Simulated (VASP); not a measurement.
## Li3Si2N3: relaxation of cell and atoms with PBE

Crystal: Li3Si2N3.

```
Li Si N
1.0
     4.30429   -2.62788    0.00000
     4.30429    2.62788    0.00000
     0.00000    0.00000    8.31171
Li Si N
6 4 6
Direct
  0.26031 0.01588 0.22851
  0.68765 0.31235 0.04090
  0.98412 0.73969 0.22851
  0.01588 0.26031 0.72851
  0.31235 0.68765 0.54090
  0.73969 0.98412 0.72851
  0.13902 0.58242 0.90973
  0.41758 0.86098 0.90973
  0.58242 0.13902 0.40973
  0.86098 0.41758 0.40973
  0.78934 0.60330 0.89775
  0.39670 0.21066 0.89775
  0.18242 0.81758 0.76715
  0.21066 0.39670 0.39775
  0.60330 0.78934 0.39775
  0.81758 0.18242 0.26715
```

- Program: VASP 6.6.1
- Task: relaxation of cell and atoms
- Functional: PBE
- Potentials or basis: VASP PAW PBE potentials, release 64 (Li_sv, Si, N)
- Cutoff: 600 eV
- k mesh: 6 × 6 × 4
- Occupations: gaussian, width 0.02 eV
- Spin: no spin polarisation
- Dipole correction: no
- Further INCAR settings: LREAL = Auto; ALGO = Normal; EDIFF = 1e-07; IBRION = 2; EDIFFG = -0.01; NSW = 100; ISIF = 3

```
Relaxed volume                        : 11.72 Å³/atom
Relaxed cell                          : a = 5.040 Å, b = 5.040 Å, c = 8.300 Å, α = 90.00°, β = 90.00°, γ = 62.83°
Space group after relaxing (to 0.1 Å) : Cmc2_1 (No. 36)
Energy gained by relaxing             : 0.0 meV/atom
Ionic steps                           : 8
Pressure after relaxing               : 0.0 GPa
Largest force after relaxing          : 0.010 eV/Å
Band gap on the k mesh                : 1.34 eV (least direct gap 1.47 eV)
```

Forces on the atoms (eV/Å):
```
Li   0.002  0.004 -0.002
Li   0.000 -0.008 -0.001
Li  -0.002  0.004 -0.002
Li   0.002 -0.004 -0.002
Li   0.000  0.008 -0.001
Li  -0.002 -0.004 -0.002
Si  -0.003  0.003 -0.004
Si   0.003  0.003 -0.004
Si  -0.003 -0.003 -0.004
Si   0.003 -0.003 -0.004
N    0.005  0.006  0.005
N   -0.005  0.006  0.005
N    0.000 -0.001  0.002
N   -0.005 -0.006  0.005
N    0.005 -0.006  0.005
N    0.000  0.001  0.002
```

Step by step:
```tsv
step	energy change (eV)	largest force (eV/Å)	pressure (GPa)	volume (Å³)
1	0.0000	0.0347	-0.17	188.03
2	-0.0002	0.0326	0.07	187.70
3	-0.0002	0.0254	0.01	187.78
4	-0.0004	0.0177	0.03	187.68
5	-0.0004	0.0286	0.06	187.57
6	-0.0005	0.0158	0.04	187.54
7	-0.0005	0.0115	0.03	187.53
8	-0.0005	0.0096	0.02	187.54
```

Final structure:
```cif
data_structure
_symmetry_space_group_name_H-M 'P 1'
_symmetry_Int_Tables_number 1
_cell_length_a 5.0395
_cell_length_b 5.0395
_cell_length_c 8.3004
_cell_angle_alpha 90.000
_cell_angle_beta 90.000
_cell_angle_gamma 62.830
_cell_volume 187.54
loop_
_atom_site_label
_atom_site_type_symbol
_atom_site_fract_x
_atom_site_fract_y
_atom_site_fract_z
_atom_site_occupancy
Li1 Li 0.26053 0.01618 0.22859 1
Li2 Li 0.68741 0.31259 0.04009 1
Li3 Li 0.98382 0.73947 0.22859 1
Li4 Li 0.01618 0.26053 0.72859 1
Li5 Li 0.31259 0.68741 0.54009 1
Li6 Li 0.73947 0.98382 0.72859 1
Si1 Si 0.13893 0.58258 0.90993 1
Si2 Si 0.41742 0.86107 0.90993 1
Si3 Si 0.58258 0.13893 0.40993 1
Si4 Si 0.86107 0.41742 0.40993 1
N1 N 0.78918 0.60332 0.89795 1
N2 N 0.39668 0.21082 0.89795 1
N3 N 0.18231 0.81769 0.76698 1
N4 N 0.21082 0.39668 0.39795 1
N5 N 0.60332 0.78918 0.39795 1
N6 N 0.81769 0.18231 0.26698 1
```

Levels at points of the mesh, in eV from the valence-band top:
```tsv
k point	band 29	band 30	band 31	band 32	band 33	band 34	band 35	band 36
(0.00, 0.00, 0.00)	-2.07	-2.01	-1.35	0.00	1.73	1.81	2.83	3.37
(0.50, 0.00, 0.00)	-1.91	-1.90	-0.89	-0.56	1.78	2.25	3.37	3.57
(0.50, 0.50, 0.00)	-1.37	-1.33	-1.23	-0.70	1.51	2.48	2.62	3.05
(0.00, 0.00, 0.50)	-2.10	-2.10	-0.67	-0.67	1.72	1.72	3.06	3.06
(0.50, 0.00, 0.50)	-1.89	-1.89	-0.66	-0.66	1.98	1.98	3.80	3.80
(0.50, 0.50, 0.50)	-1.30	-1.30	-1.05	-1.05	2.08	2.08	3.03	3.03
```

Run time: 85 min on 1 thread of Intel Xeon 8259CL, with other jobs on the host, peak memory 0.49 GiB.

Caveat: the cutoff is under 1.25 times the usual one of these potentials, so pressure, stress and relaxed cells hold a basis-set (Pulay) error. A k mesh can miss the band edges.
